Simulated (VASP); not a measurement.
# MnPt2 (P-3m1) in VASP: settings compared, part 2 of 2

VASP 6.6.1. Earlier steps stand in the parts before.

**4. Single point, LDA, collinear spin, ferromagnetic start (16.02 Å³/atom)**

This run uses another cell than the first one, of 16.02 Å³/atom.

File INCAR:

```
  ALGO = Fast
  EDIFF = 1E-7
  ENCUT = 520
  GGA = CA
  ISIF = 2
  ISMEAR = -1
  ISPIN = 2
  LASPH = T
  LCHARG = T
  LELF = T
  LMAXMIX = 4
  LORBIT = 11
  LREAL = F
  LVHAR = T
  LWAVE = F
  MAGMOM = 0 0 4
  NBANDS = 28
  NELM = 150
  PREC = Accurate
  SIGMA = 0.05
```

File KPOINTS:

```
k-points
0
Gamma
  11 11 4
```

File POSCAR:

```
MnPt2
1.0
    2.8960193503      0.0000000000      0.0000000000
   -1.4480096751      2.5080263272      0.0000000000
    0.0000000000      0.0000000000      6.6184678581
Pt Mn
2 1
Direct
    0.6666666667      0.3333333333      0.3162060000
    0.3333333333      0.6666666667      0.6837940000
    0.0000000000      0.0000000000      0.0000000000
```

Potentials or basis: VASP PAW LDA potentials, release 64 (Pt, Mn_pv).

On the command line:

```
> cat potpaw_LDA.64/Pt/POTCAR potpaw_LDA.64/Mn_pv/POTCAR > POTCAR
> mpirun -np 1 vasp_std > vasp.out
```

OUTCAR:

```text
EDIFF = 1E-7
   ENCUT = 520
   GGA = CA
   ISIF = 2
   ISMEAR = -1
   ISPIN = 2
   LASPH = T
   LORBIT = 11
   LREAL = F
   NELM = 150
   PREC = Accurate

 ion  position               nearest neighbor table
   1  0.667  0.333  0.316-   3 2.68   3 2.68   3 2.68   2 2.95   2 2.95   2 2.95
   2  0.333  0.667  0.684-   3 2.68   3 2.68   3 2.68   1 2.95   1 2.95   1 2.95
   3  0.000  0.000  0.000-   1 2.68   2 2.68   2 2.68   1 2.68   1 2.68   2 2.68

  LATTYP: Found a hexagonal cell.
 ALAT       =     2.8960193503
 C/A-ratio  =     2.2853672775

  Lattice vectors:

 A1 = (   2.8960193503,   0.0000000000,   0.0000000000)
 A2 = (  -1.4480096751,   2.5080263272,   0.0000000000)
[... 1708 lines left out ...]
  energy-cutoff  :      520.00
  volume of cell :       48.07
      direct lattice vectors                 reciprocal lattice vectors
     2.896019350  0.000000000  0.000000000     0.345301560  0.199359949  0.000000000
    -1.448009675  2.508026327  0.000000000     0.000000000  0.398719897  0.000000000
     0.000000000  0.000000000  6.618467858     0.000000000  0.000000000  0.151092371

 POSITION                                       TOTAL-FORCE (eV/Angst)
 -----------------------------------------------------------------------------------
      1.44801      0.83601      2.09280         0.000000     -0.000000     -0.167937
     -0.00000      1.67202      4.52567        -0.000000      0.000000      0.167937
      0.00000      0.00000      0.00000         0.000000      0.000000     -0.000000
 -----------------------------------------------------------------------------------
    total drift:                                0.000000     -0.000000     -0.000000

  FREE ENERGIE OF THE ION-ELECTRON SYSTEM (eV)
  ---------------------------------------------------
  free  energy   TOTEN  =       -24.7422852975 eV

  energy  without entropy=      -24.7164384704  energy(sigma->0) =      -24.72936188

 total charge

# of ion       s       p       d       tot
------------------------------------------
    1        0.632   0.487   8.024   9.143
    2        0.632   0.487   8.024   9.143
    3        0.312   6.245   4.965  11.522
--------------------------------------------------
tot          1.576   7.219  21.013  29.807

 magnetization (x)

# of ion       s       p       d       tot
------------------------------------------
    1       -0.015   0.003   0.285   0.273
    2       -0.015   0.003   0.285   0.273
    3        0.012   0.020   3.613   3.645
--------------------------------------------------
tot         -0.017   0.026   4.183   4.192
```

Run time: 76 s. Hardware: 1 thread of Intel Xeon 6975P-C (Granite Rapids), shared host; peak memory 0.24 GiB.

What came out:

| Property | Result |
| --- | --- |
| Free energy | -24.7423 eV |
| Pressure | -20.8 GPa |
| Largest force | 0.168 eV/Å |
| Net moment | 4.39 μB per cell |
| Site moments | Pt +0.27; Mn +3.65 μB |
| Valence electrons inside the program's atomic spheres | Pt 9.14; Mn 11.52 |

Forces on the atoms (eV/Å):
```
Pt   0.000  0.000 -0.168
Pt   0.000  0.000  0.168
Mn   0.000  0.000  0.000
```

Stress tensor (GPa, compression positive):
```
-21.30   0.00   0.00
  0.00 -21.30   0.00
  0.00   0.00 -19.69
```

Levels at points of the mesh, in eV from the Fermi level:
Spin up:
```
           k point  band 15  band 16  band 17  band 18  band 19  band 20  band 21  band 22  band 23  band 24
(0.00, 0.00, 0.00)    -1.92    -1.38    -1.38    -1.00    -1.00    -0.70    -0.70     9.82    10.90    14.99
(0.00, 0.00, 0.50)    -1.64    -1.64    -1.53    -1.53    -0.08    -0.08     0.36     5.84    14.33    14.79
```
Spin down:
| k point | band 11 | band 12 | band 13 | band 14 | band 15 | band 16 | band 17 | band 18 | band 19 | band 20 |
| --- | --- | --- | --- | --- | --- | --- | --- | --- | --- | --- |
| (0.00, 0.00, 0.00) | -2.59 | -2.18 | -1.76 | -1.76 | -0.84 | -0.84 | 0.58 | 1.16 | 1.16 | 1.98 |
| (0.00, 0.00, 0.50) | -2.88 | -1.47 | -1.47 | -1.33 | -1.33 | 0.16 | 0.68 | 1.19 | 1.19 | 2.14 |

Caveat: the cell stands under tension; spin-orbit coupling is left out, which moves the levels of the heavy elements.

**5. Single point, LDA, collinear spin, ferromagnetic start (16.33 Å³/atom)**

This run uses another cell than the first one, of 16.33 Å³/atom.

File INCAR:

```
SYSTEM = MnPt2
  ALGO = Normal
  EDIFF = 1E-6
  ENCUT = 520
  GGA = CA
  ISIF = 2
  ISMEAR = -1
  ISPIN = 2
  LASPH = .True.
  LCHARG = .True.
  LELF = .True.
  LMAXMIX = 4
  LORBIT = 11
  LREAL = .False.
  LVHAR = .True.
  LWAVE = .False.
  MAGMOM = 0 0 4
  NBANDS = 28
  NELM = 150
  PREC = Accurate
  SIGMA = 0.05
```

File KPOINTS:

```
k-points
0
Gamma
  11 11 4
  0 0 0
```

File POSCAR:

```
MnPt2
1.0
    2.9144658307      0.0000000000      0.0000000000
   -1.4572329154      2.5240014479      0.0000000000
    0.0000000000      0.0000000000      6.6606248409
Pt Mn
2 1
Direct
    0.6666666667      0.3333333333      0.3162060000
    0.3333333333      0.6666666667      0.6837940000
    0.0000000000      0.0000000000      0.0000000000
```

On the command line:

```
> cat potpaw_LDA.64/Pt/POTCAR potpaw_LDA.64/Mn_pv/POTCAR > POTCAR
> mpirun -np 1 vasp_std > vasp.out
```

It took 69 s on 1 thread of Intel Xeon 6975P-C (Granite Rapids), shared host; peak memory 0.24 GiB.

Results (log left out):

* Free energy: -24.6172 eV
* Pressure: -22.8 GPa
* Largest force: 0.204 eV/Å
* Net moment: 4.47 μB per cell
* Site moments: Pt +0.28; Mn +3.71 μB
* Valence electrons inside the program's atomic spheres: Pt 9.11; Mn 11.50

Forces in eV/Å, atoms in the order of the input:
```
Pt   0.000  0.000 -0.204
Pt   0.000  0.000  0.204
Mn   0.000  0.000  0.000
```

Stress tensor (GPa, compression positive):
```
-23.11   0.00   0.00
  0.00 -23.11   0.00
  0.00   0.00 -22.10
```

Levels at points of the mesh, in eV from the Fermi level:
Spin up:
```csv
k point,band 17,band 18,band 19,band 20,band 21,band 22
"(0.00, 0.00, 0.00)",-1.39,-0.97,-0.97,-0.72,-0.72,9.68
"(0.00, 0.00, 0.50)",-1.54,-1.54,-0.11,-0.11,0.39,5.69
```
Spin down:
| k point | band 13 | band 14 | band 15 | band 16 | band 17 | band 18 |
| --- | --- | --- | --- | --- | --- | --- |
| (0.00, 0.00, 0.00) | -1.70 | -1.70 | -0.81 | -0.81 | 0.62 | 1.17 |
| (0.00, 0.00, 0.50) | -1.42 | -1.28 | -1.28 | 0.21 | 0.71 | 1.21 |

Caveat: the cell stands under tension; spin-orbit coupling is left out, which moves the levels of the heavy elements.

**6. Relaxation of cell and atoms, PBEsol, collinear spin, ferromagnetic start**

This run uses another cell than the first one, of 15.41 Å³/atom.

File INCAR:

```
SYSTEM = MnPt2
PREC = Accurate
ENCUT = 600
EDIFF = 1E-6
ISMEAR = -1
SIGMA = 0.05
LREAL = .FALSE.
LASPH = .TRUE.
NELM = 150
ALGO = Fast
ISIF = 3
LWAVE = .FALSE.
LCHARG = .FALSE.
ISPIN = 2
MAGMOM = 0 0 4
LORBIT = 11
LMAXMIX = 4
GGA = PS
IBRION = 2
NSW = 60
EDIFFG = -0.01
```

File KPOINTS:

```
Automatic mesh
0
G
  11 11 4
  0 0 0
```

File POSCAR:

```
MnPt2
1.0
    2.8584044518      0.0000000000      0.0000000000
   -1.4292022259      2.4754508696      0.0000000000
    0.0000000000      0.0000000000      6.5325040000
Pt Mn
2 1
Direct
    0.6666666667      0.3333333333      0.3162060000
    0.3333333333      0.6666666667      0.6837940000
    0.0000000000      0.0000000000      0.0000000000
```

Potentials or basis: VASP PAW PBE potentials, release 64 (Pt, Mn_pv).

On the command line:

```
> cat potpaw_PBE.64/Pt/POTCAR potpaw_PBE.64/Mn_pv/POTCAR > POTCAR
> mpirun -np 1 vasp_std > vasp.out
```

Run time: 11 min. Hardware: 1 thread of Intel Xeon 8259CL, shared host; peak memory 0.29 GiB.

It converged, with:

```
Free energy                                           : -24.0445 eV
Relaxed volume                                        : 14.53 Å³/atom
Relaxed cell                                          : a = 2.773 Å, b = 2.773 Å, c = 6.549 Å, α = 90.00°, β = 90.00°, γ = 120.00°
Space group after relaxing (to 0.1 Å)                 : P-3m1 (No. 164)
Energy gained by relaxing                             : 30.0 meV/atom
Ionic steps                                           : 9
Pressure after relaxing                               : 0.0 GPa
Net moment                                            : 4.16 μB per cell
Site moments                                          : Pt +0.24; Mn +3.50 μB
Valence electrons inside the program's atomic spheres : Pt 9.34; Mn 11.63
```

The path:
```
step  energy change (eV)  largest force (eV/Å)  pressure (GPa)  volume (Å³)
   1              0.0000                0.0395           -9.29        46.22
   2              0.0752                0.1638           16.04        40.49
   3             -0.0774                0.1350           -0.14        43.80
   4             -0.0776                0.1376            0.38        43.69
   5             -0.0886                0.0446            0.25        43.60
   6             -0.0899                0.0020            0.21        43.55
   7             -0.0899                0.0003            0.19        43.55
   8             -0.0898                0.0007           -0.28        43.66
   9             -0.0899                0.0001            0.00        43.60
```

Final structure:
```yaml
crystal:
  lattice:
    - [2.77260, 0.00000, 0.00000]
    - [-1.38630, 2.40114, 0.00000]
    - [0.00000, 0.00000, 6.54927]
  atoms:
    - { symbol: Pt, position: [0.66667, 0.33333, 0.31770] }
    - { symbol: Pt, position: [0.33333, 0.66667, 0.68230] }
    - { symbol: Mn, position: [0.00000, 0.00000, 0.00000] }
```

Levels at points of the mesh, in eV from the Fermi level:
Spin up:
| k point | band 15 | band 16 | band 17 | band 18 | band 19 | band 20 | band 21 | band 22 |
| --- | --- | --- | --- | --- | --- | --- | --- | --- |
| (0.00, 0.00, 0.00) | -2.28 | -1.50 | -1.50 | -1.06 | -1.06 | -0.70 | -0.70 | 9.99 |
| (0.00, 0.00, 0.50) | -1.78 | -1.78 | -1.60 | -1.60 | -0.23 | -0.07 | -0.07 | 6.12 |
Spin down:
```csv
k point,band 11,band 12,band 13,band 14,band 15,band 16,band 17,band 18,band 19,band 20
"(0.00, 0.00, 0.00)",-3.21,-2.72,-1.90,-1.90,-0.91,-0.91,0.33,1.24,1.24,2.22
"(0.00, 0.00, 0.50)",-3.38,-1.62,-1.62,-1.39,-1.39,-0.10,0.06,1.30,1.30,2.38
```

Caveat: the PAW data sets were made with another functional, which shifts forces and pressure a little; spin-orbit coupling is left out, which moves the levels of the heavy elements.

**7. The runs side by side**

```tsv
task	level	potentials or basis	cell	cutoff (eV)	gap on the mesh (eV)	pressure (GPa)	moment (μB)	largest force (eV/Å)
single point	LDA	VASP PAW LDA potentials, release 64 (Pt, Mn_pv)	a = 2.877, b = 2.877, c = 6.576 Å, angles 90.0, 90.0, 120.0°, 3 atoms	520	none	-18.6	4.28	0.13
single point	LDA	VASP PAW LDA potentials, release 64 (Pt, Mn_pv)	a = 2.896, b = 2.896, c = 6.618 Å, angles 90.0, 90.0, 120.0°, 3 atoms	520	none	-20.8	4.39	0.17
single point	LDA	VASP PAW LDA potentials, release 64 (Pt, Mn_pv)	a = 2.914, b = 2.914, c = 6.661 Å, angles 90.0, 90.0, 120.0°, 3 atoms	520	none	-22.8	4.47	0.20
relaxation of cell and atoms	PBEsol	VASP PAW PBE potentials, release 64 (Pt, Mn_pv)	relaxed from a = 2.858, b = 2.858, c = 6.533 Å, angles 90.0, 90.0, 120.0°, 3 atoms	600	none	0.0	4.16	-
```

Alike in all rows: spin collinear, ferromagnetic start; k mesh 11 × 11 × 4; smearing fermi-dirac 0.05 eV.

Caveats: spin-orbit coupling is left out, which moves the levels of the heavy elements; the cell stands under tension (at least some runs); the PAW data sets were made with another functional, which shifts forces and pressure a little (at least some runs).

Total energies depend on the potentials used, so only differences within one code and one set of settings carry meaning.
